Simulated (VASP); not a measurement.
Ba: relaxation of cell and atoms with r2SCAN

Crystal: Ba.

```
Ba
1.0
     3.99965    0.00000    0.00000
     0.00000    3.99965    0.00000
     0.00000    0.00000    3.60554
Ba
1
Direct
  0.50000 0.50000 0.50000
```

```yaml
Program: VASP 6.6.1
Task: relaxation of cell and atoms
Functional: r2SCAN
Potentials_or_basis: VASP PAW PBE potentials, release 64 (Ba_sv)
Cutoff: 600 eV
k_mesh: 8 × 8 × 9
Occupations: fermi-dirac, width 0.1 eV
Spin: no spin polarisation
Dipole_correction: no
Further_INCAR_settings: ALGO = Normal; EDIFF = 1e-06; IBRION = 2; EDIFFG = -0.03; NSW = 100; ISIF = 3
```

| Item | Value |
| --- | --- |
| Relaxed volume | 60.47 Å³/atom |
| Relaxed cell | a = 3.925 Å, b = 3.925 Å, c = 3.926 Å, α = 90.00°, β = 90.00°, γ = 90.00° |
| Space group after relaxing (to 0.1 Å) | Pm-3m (No. 221) |
| Energy gained by relaxing | 54.3 meV/atom |
| Ionic steps | 6 |
| Pressure after relaxing | 0.1 GPa |
| Band gap on the k mesh | zero (bands 5 and 6 overlap by 0.01 eV) |

The path:
| step | energy change (eV) | largest force (eV/Å) | pressure (GPa) | volume (Å³) |
| --- | --- | --- | --- | --- |
| 1 | 0.0000 | 0.0000 | 0.55 | 57.68 |
| 2 | -0.0481 | 0.0000 | 0.26 | 59.25 |
| 3 | -0.0535 | 0.0000 | 0.10 | 60.25 |
| 4 | -0.0540 | 0.0000 | 0.12 | 60.05 |
| 5 | -0.0540 | 0.0000 | 0.13 | 60.00 |
| 6 | -0.0543 | 0.0000 | 0.08 | 60.47 |

Final structure:
```
Ba
1.0
     3.92464    0.00000    0.00000
     0.00000    3.92464    0.00000
     0.00000    0.00000    3.92558
Ba
1
Cartesian
  1.9623 1.9623 1.9628
```

Levels at points of the mesh, in eV from the Fermi level:
| k point | band 1 | band 2 | band 3 | band 4 | band 5 | band 6 | band 7 | band 8 | band 9 |
| --- | --- | --- | --- | --- | --- | --- | --- | --- | --- |
| (0.00, 0.00, 0.00) | -30.26 | -14.67 | -14.67 | -14.67 | -2.72 | 0.16 | 0.16 | 5.18 | 5.18 |
| (0.50, 0.00, 0.00) | -30.20 | -15.43 | -14.60 | -14.60 | -0.57 | 0.70 | 0.80 | 2.82 | 2.82 |
| (0.50, 0.50, 0.00) | -30.13 | -15.31 | -15.31 | -14.53 | -1.17 | 0.96 | 3.36 | 3.58 | 3.58 |

It took 3.6 min on 1 thread of Intel(R) Xeon(R) 6975P-C (Granite Rapids), with other jobs on the host, peak memory 0.22 GiB.

Caveat: the PAW data sets were made with another functional, which shifts forces and pressure a little; spin-orbit coupling is left out, which moves the levels of the heavy elements.
